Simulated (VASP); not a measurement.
SnGe, 4 atoms in the cell. The cell holds a slab with vacuum, 4 atoms: a = 4.338 Å, b = 4.338 Å, c = 19.054 Å, α = 90.00°, β = 90.00°, γ = 120.00°.  This cell differs from its parent crystal: layers slid over each other.

* Program: VASP 6.6.1
* Task: single point
* Functional: PBE
* Dispersion: D3(BJ)
* Potentials or basis: VASP PAW PBE potentials, release 64 (Ge_d, Sn_d)
* Cutoff: 410 eV
* k mesh: 9 × 9 × 1
* Occupations: gaussian, width 0.05 eV
* Spin: no spin polarisation
* Dipole correction: yes
* Further INCAR settings: ALGO = Normal; EDIFF = 1e-06; NBANDS = 36; NELMDL = -8

Potentials or basis: VASP PAW PBE potentials, release 64 (Ge_d, Sn_d).

Run with:

```bash
$ cat potpaw_PBE.64/Ge_d/POTCAR potpaw_PBE.64/Sn_d/POTCAR > POTCAR
$ mpirun -np 1 vasp_std > vasp.out
```

Hardware: 1 thread of Oxide Virtual Turin-like Processor, on a shared host.

Question: How long does it take, and how much memory?

Answer: Wall time 6.6 min on 1 thread of Oxide Virtual Turin-like Processor (shared host), peak memory 0.47 GiB. Counts: scf iterations 25, k points 41.
